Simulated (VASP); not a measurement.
# CsHS (P1) in VASP: further runs, part 2 of 2

VASP 6.6.1. Earlier steps stand in the parts before.

## Step 4: Single point, PBEsol

The input, INCAR:

```
SYSTEM = CsHS
ALGO     = Normal         ! electronic algorithm
EDIFF    = 1E-6           ! SCF threshold, eV
ENCUT    = 520            ! plane-wave cutoff, eV
GGA      = PS             ! functional
ISIF     = 2              ! what is computed and relaxed
ISMEAR   = -1             ! smearing method
LASPH    = .TRUE.         ! aspherical terms in the spheres
LCHARG   = .FALSE.        ! write CHGCAR
LREAL    = Auto         
LWAVE    = .FALSE.        ! write WAVECAR
NBANDS   = 82             ! bands
NELM     = 80             ! most SCF steps
PREC     = Accurate       ! precision mode
SIGMA    = 0.05           ! smearing width, eV
```

The input, KPOINTS:

```
k-points
0
G
  1 1 1
  0 0 0
```

The input, POSCAR:

```
CsHS
1.0
    8.4761210000      0.0000000000      0.0000000000
    0.0000000000      8.4761210000      0.0000000000
    0.0000000000      0.0000000000      9.3461460000
Cs H S
8 8 8
Direct
    0.5033906430      0.0185698151      0.2174158204
   -0.0401008905     -0.0001651699      0.2303623333
    0.0022061979     -0.0536566196      0.6394721418
   -0.0374935657      0.5145632064      0.3227212586
    0.0484183744      0.4977158773      0.8160582983
    0.5100682258      0.5500393399      0.8646130715
    0.5217127033      0.4736010729      0.2598397243
    0.4468553481     -0.0200209506      0.6472935475
    0.1856627578      0.1848723018      0.0236675096
    0.4062235544      0.7078001836      0.4481098412
    0.2729786420      0.8103352937      0.0436543576
    0.2935658894      0.5148699505      0.5222045536
    0.6387709661      0.5708507465      0.5581445015
    0.9178490963      0.1740418760     -0.0765556198
    0.6637706092      0.3234498422      0.5519815334
    0.7594629666      0.8401956508      0.0046757241
    0.7715675602      0.1674586760     -0.0216880841
    0.2506217172      0.2879029216      0.1106873357
    0.3744991370      0.3926324317      0.5454012809
    0.7739861194      0.2209619235      0.5275971507
    0.2589156054      0.7380616676      0.3864801598
    0.7343453450      0.7021490137      0.5273938584
    0.7660933580      0.6950585061      0.0237531064
    0.2519076828      0.8721088337     -0.0928083084
```

Potentials or basis: VASP PAW PBE potentials, release 64 (Cs_sv, H, S).

Launch:

```
$ cat potpaw_PBE.64/Cs_sv/POTCAR potpaw_PBE.64/H/POTCAR potpaw_PBE.64/S/POTCAR > POTCAR
$ mpirun -np 1 vasp_gam > vasp.out
```

OUTCAR:

```text
SYSTEM = CsHS
   EDIFF = 1E-6
   ENCUT = 520
   GGA = PS
   ISIF = 2
   ISMEAR = -1
   LASPH = .TRUE.
   LREAL = Auto
   NELM = 80
   PREC = Accurate

 ion  position               nearest neighbor table
   1  0.503  0.019  0.217-
   2  0.960  1.000  0.230-
   3  0.002  0.946  0.639-
   4  0.963  0.515  0.323-
   5  0.048  0.498  0.816-
   6  0.510  0.550  0.865-  23 2.90
   7  0.522  0.474  0.260-
   8  0.447  0.980  0.647-
   9  0.186  0.185  0.024-  18 1.31
  10  0.406  0.708  0.448-  21 1.40
  11  0.273  0.810  0.044-  24 1.39
  12  0.294  0.515  0.522-  19 1.26
  13  0.639  0.571  0.558-  22 1.41
  14  0.918  0.174  0.923-  17 1.34
  15  0.664  0.323  0.552-  20 1.30
  16  0.759  0.840  0.005-  23 1.24
  17  0.772  0.167  0.978-  14 1.34
  18  0.251  0.288  0.111-   9 1.31
  19  0.374  0.393  0.545-  12 1.26
  20  0.774  0.221  0.528-  15 1.30
  21  0.259  0.738  0.386-  10 1.40
  22  0.734  0.702  0.527-  13 1.41
[... 210 lines left out ...]
 cond. band min:       3.3514628251   @ k =   0.0000   0.0000   0.0000
 fundamental gap:      2.9149246427
 Fermi energy:         1.6594594414

 k-point     1 :       0.0000    0.0000    0.0000
  band No.  band energies     occupation
      1     -20.7226      2.00000
      2     -20.5296      2.00000
      3     -20.5193      2.00000
      4     -20.4521      2.00000
      5     -20.3531      2.00000
      6     -20.1307      2.00000
[... 68 lines left out ...]
     75       5.1452      0.00000
     76       5.2452      0.00000
 [bands above 76 left out]

------------------------ aborting loop because EDIFF is reached ----------------------------------------

  FORCE on cell =-STRESS in cart. coord.  units (eV):
  Direction    XX          YY          ZZ          XY          YZ          ZX
  --------------------------------------------------------------------------------------
  -------------------------------------------------------------------------------------
  Total        7.0032625     12.6329188      5.2263762     -1.3909319     -0.0175140      1.3515489
  in kB       16.7102954     30.1430664     12.4705152     -3.3188651     -0.0417897      3.2248943
  external PRESSURE =      19.7746256 kB  Pullay stress =       0.0000000 kB

 VOLUME and BASIS-vectors are now :
 -----------------------------------------------------------------------------
  energy-cutoff  :      520.00
  volume of cell :      671.47
      direct lattice vectors                 reciprocal lattice vectors
     8.476121000  0.000000000  0.000000000     0.117978495  0.000000000  0.000000000
     0.000000000  8.476121000  0.000000000     0.000000000  0.117978495  0.000000000
     0.000000000  0.000000000  9.346146000     0.000000000  0.000000000  0.106995975

 POSITION                                       TOTAL-FORCE (eV/Angst)
 -----------------------------------------------------------------------------------
      4.26680      0.15740      2.03200         0.113007     -0.199868     -0.121579
      8.13622      8.47472      2.15300         0.326561     -0.071619     -0.011827
      0.01870      8.02132      5.97660        -0.217550      0.053953      0.368929
      8.15832      4.36150      3.01620         0.263200     -0.604364     -0.428703
      0.41040      4.21870      7.62700        -0.185439     -0.081384      0.039237
      4.32340      4.66220      8.08080        -0.845078     -0.748462     -0.834167
[... 16 lines left out ...]
      6.49350      5.89140      0.22200         1.203348     -2.912171      1.511959
      2.13520      7.39210      8.47875        -0.045510     -0.470352      1.086525
 -----------------------------------------------------------------------------------
    total drift:                                0.004502     -0.002282     -0.003454

  FREE ENERGIE OF THE ION-ELECTRON SYSTEM (eV)
  ---------------------------------------------------
  free  energy   TOTEN  =       -84.6252174201 eV

  energy  without entropy=      -84.6252174200  energy(sigma->0) =      -84.62521742
```

OSZICAR:

```text
N       E                     dE             d eps       ncg     rms          rms(c)
DAV:   1     0.117844239049E+04    0.11784E+04   -0.58061E+04   164   0.138E+03
DAV:   2     0.545733559665E+02   -0.11239E+04   -0.10882E+04   230   0.256E+02
DAV:   3    -0.871019588410E+02   -0.14168E+03   -0.14098E+03   192   0.997E+01
DAV:   4    -0.907247825886E+02   -0.36228E+01   -0.36089E+01   200   0.190E+01
DAV:   5    -0.907961398859E+02   -0.71357E-01   -0.71305E-01   192   0.264E+00    0.218E+01
DAV:   6    -0.854233621374E+02    0.53728E+01   -0.92833E+00   200   0.710E+00    0.133E+01
DAV:   7    -0.846415011084E+02    0.78186E+00   -0.76816E+00   200   0.623E+00    0.423E+00
DAV:   8    -0.846238214823E+02    0.17680E-01   -0.13944E+00   192   0.290E+00    0.178E+00
DAV:   9    -0.846194110709E+02    0.44104E-02   -0.11320E-01   192   0.918E-01    0.792E-01
DAV:  10    -0.846207432316E+02   -0.13322E-02   -0.89378E-03   192   0.297E-01    0.564E-01
DAV:  11    -0.846251081016E+02   -0.43649E-02   -0.10008E-02   184   0.305E-01    0.127E-01
DAV:  12    -0.846249875357E+02    0.12057E-03   -0.93620E-04   200   0.932E-02    0.147E-01
DAV:  13    -0.846251044598E+02   -0.11692E-03   -0.31103E-04   184   0.483E-02    0.807E-02
DAV:  14    -0.846251943315E+02   -0.89872E-04   -0.10084E-04   184   0.290E-02    0.305E-02
DAV:  15    -0.846252119544E+02   -0.17623E-04   -0.40572E-05   208   0.161E-02    0.140E-02
DAV:  16    -0.846252152991E+02   -0.33447E-05   -0.35721E-06   168   0.543E-03    0.648E-03
DAV:  17    -0.846252174541E+02   -0.21550E-05   -0.39533E-06   152   0.582E-03    0.374E-03
DAV:  18    -0.846252174201E+02    0.34071E-07   -0.63476E-07   136   0.235E-03
   1 F= -.84625217E+02 E0= -.84625217E+02  d E =-.857976E-10
```

stdout:

```text
POSCAR found type information on POSCAR CsH S
 POSCAR found :  3 types and      24 ions
 scaLAPACK will be used
 -----------------------------------------------------------------------------
|                                                                             |
|                                                                             |
|     You enforced a specific xc type in the INCAR file but a different       |
|     I HOPE YOU KNOW WHAT YOU ARE DOING!                                     |
|                                                                             |
 -----------------------------------------------------------------------------

 LDA part: xc-table for (Slater+PW92), standard interpolation
 POSCAR, INCAR and KPOINTS ok, starting setup
 FFT: planning ... GRIDC
 FFT: planning ... GRID_SOFT
 FFT: planning ... GRID
 WAVECAR not read
 entering main loop
```

It took 90 s on 1 thread of Intel Xeon Platinum 8259CL at 2.50GHz (Skylake/Cascade Lake), shared host; peak memory 0.6 GiB.

What came out:

| Item | Value |
| --- | --- |
| Free energy | -84.6252 eV |
| Pressure | 2.0 GPa |
| Largest force | 3.630 eV/Å |
| Band gap on the k mesh | 2.92 eV |

Forces in eV/Å, atoms in the order of the input:
```
Cs   0.113 -0.200 -0.122
Cs   0.327 -0.072 -0.012
Cs  -0.218  0.054  0.369
Cs   0.263 -0.604 -0.429
Cs  -0.185 -0.081  0.039
Cs  -0.845 -0.748 -0.834
Cs   0.606  0.204 -0.390
Cs   0.678  0.478 -0.272
H   -0.342 -0.807 -0.786
H   -0.669  0.279 -0.278
H   -0.263  0.212 -0.624
H   -1.670  2.300 -0.534
H    0.428  0.695 -0.241
H    0.236 -0.040 -0.009
H   -1.251  1.080  0.317
H   -0.141  3.509 -0.678
S   -0.521  0.232 -0.150
S   -0.026  0.829  0.541
S    1.303 -3.024  1.528
S    1.307 -1.284 -0.692
S    0.692  0.679  0.140
S   -0.979 -0.308  0.517
S    1.203 -2.912  1.512
S   -0.046 -0.470  1.087
```

Stress tensor (GPa, compression positive):
```
 1.67 -0.33  0.32
-0.33  3.01  0.00
 0.32  0.00  1.25
```

Caveat: the k points lie up to 0.74 Å⁻¹ apart; the PAW data sets were made with another functional, which shifts forces and pressure a little; spin-orbit coupling is left out, which moves the levels of the heavy elements. As with any semilocal functional, this PBEsol gap is likely too small.

## Step 5: Single point, PBEsol

The input, INCAR:

```
SYSTEM = CsHS
PREC = Accurate
ENCUT = 520
EDIFF = 1E-7
ISMEAR = -1
SIGMA = 0.002
LREAL = Auto
LASPH = .True.
NELM = 100
ALGO = Normal
ISIF = 2
LWAVE = .False.
LCHARG = .False.
GGA = PS
NBANDS = 82
```

The input, KPOINTS:

```
regular mesh
0
Gamma
  1 1 1
  0 0 0
```

The input, POSCAR:

```
CsHS
1.0
    8.4761210000      0.0000000000      0.0000000000
    0.0000000000      8.4761210000      0.0000000000
    0.0000000000      0.0000000000      9.3461460000
Cs H S
8 8 8
Direct
    0.5064344881      0.0314884603      0.2232043026
   -0.0288929335     -0.0067247742      0.2391681020
   -0.0096034495     -0.0511672733      0.6375997122
   -0.0310519399      0.5177722215      0.3200142604
    0.0430503529      0.5220548409      0.8230344358
    0.5160143419      0.5420286001      0.8635645110
    0.5229396796      0.4740729869      0.2636166822
    0.4452980320     -0.0198439829      0.6474647411
    0.2800219582      0.1959622804      0.0201045436
    0.4261973136      0.7743282570      0.4192102285
    0.2228141859      0.7360206396     -0.0709704300
    0.3256442422      0.5258655463      0.5242374771
    0.6242242177      0.5698479293      0.5378580647
    0.8249056379      0.2447699838     -0.1287375566
    0.6359276844      0.3131621174      0.5319090885
    0.7173446439      0.7958239388     -0.0669259821
    0.7838491215      0.1518265254     -0.0238173039
    0.2402160139      0.2994530163      0.1407639042
    0.3567079800      0.3716794510      0.5831280616
    0.7775608678      0.2274743364      0.5009979515
    0.2821219754      0.7505555902      0.3643105939
    0.7071748976      0.6957663771      0.5399337866
    0.7714495817      0.6811252459      0.0368173149
    0.2493947408      0.8784088854     -0.1063432992
```

Launch:

```
$ cat potpaw_PBE.64/Cs_sv/POTCAR potpaw_PBE.64/H/POTCAR potpaw_PBE.64/S/POTCAR > POTCAR
$ mpirun -np 1 vasp_gam > vasp.out
```

Wall time 96 s (1 thread of Intel Xeon Platinum 8259CL at 2.50GHz (Skylake/Cascade Lake), shared host); peak memory 0.58 GiB.

Results (log left out):

- Free energy: -84.4202 eV
- Pressure: 1.4 GPa
- Largest force: 2.532 eV/Å
- Band gap on the k mesh: 2.74 eV

Forces on the atoms (eV/Å):
```
Cs   0.262 -0.146 -0.263
Cs   0.188  0.067 -0.463
Cs  -0.296  0.140  0.316
Cs   0.184 -0.235 -0.084
Cs  -0.182 -0.567 -0.163
Cs  -0.704 -0.583 -0.551
Cs   0.730  0.155  0.189
Cs   0.875  0.724 -0.560
H   -0.643  1.149  1.474
H    0.534 -0.183  0.241
H   -0.331 -1.960  0.954
H    0.109 -1.166  0.435
H   -1.189 -1.899  0.142
H    0.247  0.751 -0.992
H    0.880 -0.699 -0.122
H    0.752 -1.002  1.330
S   -0.604 -0.695  0.663
S   -0.143 -1.371 -2.006
S   -0.372  1.017 -0.530
S   -0.999  0.476 -0.059
S   -0.837  0.253  0.035
S    1.229  2.206  0.176
S    0.169  1.748 -0.400
S    0.144  1.820  0.238
```

Stress tensor (GPa, compression positive):
```
 1.77  1.63  0.46
 1.63  1.57 -0.27
 0.46 -0.27  0.74
```

Levels at points of the mesh, in eV from the valence-band top:
| k point | band 62 | band 63 | band 64 | band 65 | band 66 | band 67 |
| --- | --- | --- | --- | --- | --- | --- |
| (0.00, 0.00, 0.00) | -0.25 | -0.13 | 0.00 | 2.74 | 3.43 | 3.63 |

Caveat: the k points lie up to 0.74 Å⁻¹ apart; the PAW data sets were made with another functional, which shifts forces and pressure a little; spin-orbit coupling is left out, which moves the levels of the heavy elements. PBEsol gaps usually lie below the measured ones, often by a third to a half.
